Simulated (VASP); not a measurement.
Set up this calculation in VASP 6.6.1, as the native input.

```
Task                   : single point
Functional             : PBE
Potentials or basis    : VASP PAW PBE potentials, release 64 (Si, C, O)
Cutoff                 : 520 eV
k mesh                 : 4 × 5 × 1
Occupations            : gaussian, width 0.05 eV
Spin                   : no spin polarisation
Dipole correction      : yes
Further INCAR settings : ALGO = Normal; EDIFF = 1e-06; NBANDS = 42; NELMDL = -8
```

The structure of Si12CO lies in POSCAR:

```
Si12CO
1.0
    7.7350711403      0.0000000000      0.0000000000
    0.0000000000      5.4695212563      0.0000000000
    0.0000000000      0.0000000000     21.7238421161
Si C O
12 1 1
Direct
    0.2500000000      0.0000000000      0.1841294914
    0.7500000000      0.0000000000      0.1841294914
    0.0000000000      0.2500000000      0.1841294914
    0.5000000000      0.2500000000      0.1841294914
    0.0000000000      0.5024402206      0.2710384099
    0.5000000000      0.5024402206      0.2710384099
    0.2500000000      0.7475597794      0.2710384099
    0.7500000000      0.7475597794      0.2710384099
    0.2500000000      0.0098635024      0.3555467801
    0.7500000000      0.0098635024      0.3555467801
    0.0000000000      0.2401364976      0.3555467801
    0.5000000000      0.2401364976      0.3555467801
    0.0000000000      0.0098635024      0.4222937207
   -0.1055948929      0.0236231668      0.4600514922
```

These files were run (other wordings do the same):

INCAR

```
SYSTEM = Si12CO
PREC = Accurate ; ENCUT = 520
EDIFF = 1E-6 ; ISMEAR = 0
SIGMA = 0.05 ; LREAL = .FALSE.
LASPH = .TRUE. ; NELM = 120
ALGO = Normal ; ISIF = 2
LWAVE = .FALSE. ; LCHARG = .FALSE.
LDIPOL = .TRUE. ; IDIPOL = 3
DIPOL = 0.5 0.5 0.295 ; GGA = PE
NBANDS = 42 ; GGA_COMPAT = .FALSE.
NELMDL = -8
```

KPOINTS

```
regular mesh
0
G
  4 5 1
  0 0 0
```

Potentials or basis: VASP PAW PBE potentials, release 64 (Si, C, O).

The run is started by

```console
$ cat potpaw_PBE.64/Si/POTCAR potpaw_PBE.64/C/POTCAR potpaw_PBE.64/O/POTCAR > POTCAR
$ mpirun -np 1 vasp_std > vasp.out
```

It gave:

```yaml
Largest_force: 4.754 eV/Å
Band_gap_on_the_k_mesh: zero (bands 29 and 30 overlap by 0.19 eV)
```

Wall time 25 min on 1 thread of Oxide Virtual Turin-like Processor, with other jobs on the host, peak memory 0.94 GiB.
